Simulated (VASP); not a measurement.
# BaY2 (P-3m1) in VASP: notebook, part 2 of 2

VASP 6.6.1. Earlier steps stand in the parts before.

### 3 Single point, PBE

This run uses another cell than the first one, of 38.65 Å³/atom.

Input file INCAR:

```
  ALGO = Fast
  EDIFF = 1E-7
  ENCUT = 520
  GGA = PE
  ISIF = 2
  ISMEAR = 0
  LASPH = T
  LCHARG = T
  LELF = T
  LREAL = F
  LVHAR = T
  LWAVE = F
  NBANDS = 23
  NELM = 80
  PREC = Accurate
  SIGMA = 0.1
```

Input file KPOINTS:

```
k-points
0
Gamma
  12 12 12
```

Input file POSCAR:

```
BaY2
1.0
    6.1149075063      0.0000000000      0.0000000000
   -3.0574537532      5.2956652423      0.0000000000
    0.0000000000      0.0000000000      3.5804541820
Ba Y
1 2
Direct
    0.0000000000      0.0000000000      0.0000000000
    0.6666666667      0.3333333333      0.6987966175
    0.3333333333      0.6666666667      0.3012033825
```

Potentials or basis: VASP PAW PBE potentials, release 64 (Ba_sv, Y_sv).

Run with:

```sh
$ cat potpaw_PBE.64/Ba_sv/POTCAR potpaw_PBE.64/Y_sv/POTCAR > POTCAR
$ mpirun -np 1 vasp_std > vasp.out
```

OUTCAR:

```text
EDIFF = 1E-7
   ENCUT = 520
   GGA = PE
   ISIF = 2
   ISMEAR = 0
   LASPH = T
   LREAL = F
   NELM = 80
   PREC = Accurate

 ion  position               nearest neighbor table
   1  0.000  0.000  0.000-   2 3.69   3 3.69   2 3.69   3 3.69   2 3.69   3 3.69   2 4.33   3 4.33
                             2 4.33   3 4.33   2 4.33   3 4.33
   2  0.667  0.333  0.699-   1 3.69   1 3.69   1 3.69   3 3.81   3 3.81   3 3.81   3 4.14   3 4.14
                             3 4.14   1 4.33   1 4.33   1 4.33
   3  0.333  0.667  0.301-   1 3.69   1 3.69   1 3.69   2 3.81   2 3.81   2 3.81   2 4.14   2 4.14
                             2 4.14   1 4.33   1 4.33   1 4.33
[... 819 lines left out ...]

 [... further k-points ...]
[... 5 lines left out ...]
  --------------------------------------------------------------------------------------
  -------------------------------------------------------------------------------------
  Total        0.0978722      0.0978722      0.1376482     -0.0000000      0.0000000     -0.0000000
  in kB        1.3524503      1.3524503      1.9020969     -0.0000000      0.0000000     -0.0000000
  external PRESSURE =       1.5356658 kB  Pullay stress =       0.0000000 kB

 VOLUME and BASIS-vectors are now :
 -----------------------------------------------------------------------------
  energy-cutoff  :      520.00
  volume of cell :      115.94
      direct lattice vectors                 reciprocal lattice vectors
     6.114907506  0.000000000  0.000000000     0.163534771  0.094416844  0.000000000
    -3.057453753  5.295665242  0.000000000     0.000000000  0.188833688  0.000000000
     0.000000000  0.000000000  3.580454182     0.000000000  0.000000000  0.279294176

 POSITION                                       TOTAL-FORCE (eV/Angst)
 -----------------------------------------------------------------------------------
      0.00000      0.00000      0.00000        -0.000000      0.000000      0.000000
      3.05745      1.76522      2.50201        -0.000000      0.000000     -0.005919
     -0.00000      3.53044      1.07844         0.000000     -0.000000      0.005919
 -----------------------------------------------------------------------------------
    total drift:                               -0.000000      0.000000      0.000000

  FREE ENERGIE OF THE ION-ELECTRON SYSTEM (eV)
  ---------------------------------------------------
  free  energy   TOTEN  =       -13.8777830856 eV

  energy  without entropy=      -13.8445769705  energy(sigma->0) =      -13.86118003
```

OSZICAR:

```text
N       E                     dE             d eps       ncg     rms          rms(c)
DAV:   1     0.175839680288E+03    0.17584E+03   -0.15124E+04  8878   0.128E+03
DAV:   2    -0.736362441475E+00   -0.17658E+03   -0.17009E+03 10983   0.288E+02
DAV:   3    -0.145673935642E+02   -0.13831E+02   -0.13431E+02 15963   0.529E+01
[... 13 lines left out ...]
RMM:  71    -0.138777827221E+02   -0.11259E-06   -0.13024E-06  3367   0.131E-03    0.177E-04
RMM:  72    -0.138777828258E+02   -0.10369E-06   -0.11845E-06  3378   0.127E-03    0.206E-04
RMM:  73    -0.138777829207E+02   -0.94894E-07   -0.11091E-06  3229   0.119E-03    0.236E-04
RMM:  74    -0.138777830046E+02   -0.83826E-07   -0.10018E-06  3249   0.117E-03    0.204E-04
RMM:  75    -0.138777830856E+02   -0.81034E-07   -0.94354E-07  3186   0.113E-03
   1 F= -.13877783E+02 E0= -.13861180E+02  d E =-.332061E-01
```

It took 27 min on 1 thread of AMD EPYC 9R45 (Zen 5), shared host; peak memory 0.63 GiB.

What came out:

```yaml
Free_energy: -13.8778 eV
Pressure: 0.2 GPa
Largest_force: 0.006 eV/Å
Band_gap_on_the_k_mesh: zero (bands 16 and 17 overlap by 0.42 eV)
```

Forces in eV/Å, atoms in the order of the input:
```
Ba   0.000  0.000  0.000
Y    0.000  0.000 -0.006
Y    0.000  0.000  0.006
```

Caveat: spin-orbit coupling is left out, which moves the levels of the heavy elements.

### 4 Single point, PBE

This run uses another cell than the first one, of 38.65 Å³/atom.

Input file INCAR:

```
SYSTEM = BaY2
PREC = Accurate
ENCUT = 520
EDIFF = 1E-7
ISMEAR = 0
SIGMA = 0.1
LREAL = .FALSE.
LASPH = .TRUE.
NELM = 100
ALGO = Fast
ISIF = 2
LWAVE = .FALSE.
LCHARG = .FALSE.
GGA = PE
NBANDS = 23
```

Input file KPOINTS:

```
Automatic mesh
0
G
  12 12 14
  0 0 0
```

POSCAR is that of step 3.

Run with:

```sh
$ cat potpaw_PBE.64/Ba_sv/POTCAR potpaw_PBE.64/Y_sv/POTCAR > POTCAR
$ mpirun -np 1 vasp_std > vasp.out
```

It took 32 min on 1 thread of AMD EPYC 9R45 (Zen 5), shared host; peak memory 0.71 GiB.

The run converged. Its results:

| Item | Value |
| --- | --- |
| Free energy | -13.8777 eV |
| Pressure | 0.1 GPa |
| Band gap on the k mesh | zero (bands 16 and 17 overlap by 0.42 eV) |

Forces in eV/Å, atoms in the order of the input:
```
Ba   0.000  0.000  0.000
Y    0.000  0.000 -0.003
Y    0.000  0.000  0.003
```

Stress tensor (GPa, compression positive):
```
0.12 0.00 0.00
0.00 0.12 0.00
0.00 0.00 0.20
```

Levels at points of the mesh, in eV from the Fermi level:
```csv
k point,band 14,band 15,band 16,band 17,band 18,band 19
"(0.00, 0.00, 0.00)",-0.81,-0.36,-0.36,0.03,0.59,0.59
"(0.50, 0.00, 0.00)",-2.51,-1.24,0.16,0.23,0.53,0.71
"(0.00, 0.00, 0.50)",-1.28,-1.06,-0.86,-0.03,-0.03,0.24
"(0.50, 0.00, 0.50)",-0.69,-0.60,-0.59,-0.21,0.33,0.60
```

Caveat: spin-orbit coupling is left out, which moves the levels of the heavy elements.

### 5 The runs side by side

```tsv
cell	k mesh	gap on the mesh (eV)	pressure (GPa)	largest force (eV/Å)
a = 6.204, b = 6.204, c = 3.799 Å, angles 90.0, 90.0, 120.0°, 3 atoms, atomic positions A	3 × 3 × 4	none	-1.8	0.03
a = 6.115, b = 6.115, c = 3.580 Å, angles 90.0, 90.0, 120.0°, 3 atoms, atomic positions B	12 × 12 × 12	none	0.2	0.01
a = 6.115, b = 6.115, c = 3.580 Å, angles 90.0, 90.0, 120.0°, 3 atoms, atomic positions B	12 × 12 × 14	none	0.1	-
```

Alike in all rows: task single point; level PBE; potentials or basis VASP PAW PBE potentials, release 64 (Ba_sv, Y_sv); no spin polarisation; cutoff (eV) 520; smearing gaussian 0.1 eV.

Caveats: some runs use coarse meshes; spin-orbit coupling is left out, which moves the levels of the heavy elements.

Total energies depend on the potentials used, so only differences within one code and one set of settings carry meaning.
